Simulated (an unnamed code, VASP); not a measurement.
One calculation of Si3N4, two programs

```
CELL_PARAMETERS angstrom
7.57353 0.00000 0.00000
-3.78676 6.55887 0.00000
0.00000 0.00000 2.89142
ATOMIC_POSITIONS crystal
Si 0.76747 0.17384 0.24827
Si 0.59363 0.76747 0.74827
Si 0.82616 0.59363 0.24827
Si 0.23253 0.82616 0.74827
Si 0.40637 0.23253 0.24827
Si 0.17384 0.40637 0.74827
N 0.02952 0.33013 0.24827
N 0.69938 0.02952 0.74827
N 0.66987 0.69938 0.24827
N 0.97048 0.66987 0.74827
N 0.30062 0.97048 0.24827
N 0.33013 0.30062 0.74827
N 0.66667 0.33333 0.24826
N 0.33333 0.66667 0.74826
```

Alike in both runs: functional LDA; k mesh 6 × 6 × 8; occupations gaussian, width 0.02 eV; no spin polarisation.

The unnamed code relaxed the structure, and its values are those at the end. VASP's run is a single point on that final structure, the one shown.

|  | VASP | unnamed code |
| --- | --- | --- |
| version | VASP 6.6.1 | unnamed code |
| potentials or method | VASP PAW LDA potentials, release 64 (Si, N) | scalar-relativistic, plane waves, PAW |
| plane-wave cutoff (eV) | 520 | 420 |
| valence electrons in the cell | 64 | 64 |

The unnamed code gave:

* gap on the k mesh at the Fermi level (eV): 4.24
* least direct gap on the mesh (eV): 4.43
* pressure (GPa): 0.0

Q: What did VASP give for the same quantities?

A: gap on the k mesh at the Fermi level (eV): 4.22; least direct gap on the mesh (eV): 4.41; pressure (GPa): 0.4.

LDA's correlation is that of Perdew and Zunger in VASP and of Perdew and Wang (1992) in the unnamed code.

Run times:

|  | unnamed code | VASP |
| --- | --- | --- |
| wall time | 7.0 min | not given |
| run on | 1 thread | 1 core |
| processor | Intel Xeon at 2.5 GHz (Skylake/Cascade Lake) | Intel Xeon Platinum 8259CL (Skylake/Cascade Lake) |
| launch command | `dft run input.yaml --threads 1 --pin off --max-ram 3072MiB --backend cpu --events-out ev --progress --plain --runs-dir out` | `mpirun -np 1 vasp_std > vasp.out` |

Each time is that of a single run on a host shared with other jobs, which can slow it. The unnamed code's time covers its whole relaxation, of 8 steps. The unnamed code was a development build. These times show the scale of the cost.
